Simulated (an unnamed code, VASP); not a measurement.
# Two plane-wave programs on Zn2SnN2

```
Zn Sn N
1.0
     3.24506    0.00000    0.00000
    -1.62253    2.81031    0.00000
     0.00000    0.00000    8.05106
Zn Sn N
2 1 2
Cartesian
  1.6225 0.9368 2.3761
  1.6225 0.9368 5.6749
  0.0000 0.0000 0.0000
  0.0000 1.8735 4.6792
  0.0000 1.8735 3.3719
```

Alike in both runs: functional PBE; k mesh 6 × 6 × 4; occupations gaussian, width 0.1 eV; no spin polarisation.

The unnamed code relaxed the structure, and its values are those at the end. VASP's run is a single point on that final structure, the one shown.

```csv
,VASP,unnamed code
version,VASP 6.6.1,unnamed code
potentials or method,"VASP PAW PBE potentials, release 64 (Zn, Sn_d, N), cutoff 520 eV","scalar-relativistic, plane waves, PAW"
valence electrons in the cell,48,48
```

```tsv
	VASP	unnamed code	unnamed code less VASP
gap on the k mesh at the Fermi level (eV)	none	none	-
pressure (GPa)	0.5	0.2	-0.31
rms of the force components (eV/Å)	0.040	0.012	-0.0288
```

A gap of «none» marks a metal or a gap that the smearing closes. The functional is the same, so the differences come from potentials, cutoffs and numerics.

The k mesh is coarse, so the values compare programs but aren't converged.

How long it took:

|  | unnamed code | VASP |
| --- | --- | --- |
| wall time | 100 s | not given |
| run on | 1 thread | 1 core |
| processor | Intel Xeon Platinum 8259CL (Skylake/Cascade Lake) | AMD EPYC 7R13 (Zen 3) |
| launch command | `dft run input.yaml --threads 1 --pin off --max-ram 2560MiB --backend cpu --events-out ev --progress --plain --runs-dir out` | `mpirun -np 1 vasp_std > vasp.out` |

Each time is that of a single run on a host shared with other jobs, which can slow it. The unnamed code's time covers its whole relaxation, of 16 steps. The unnamed code was a development build.
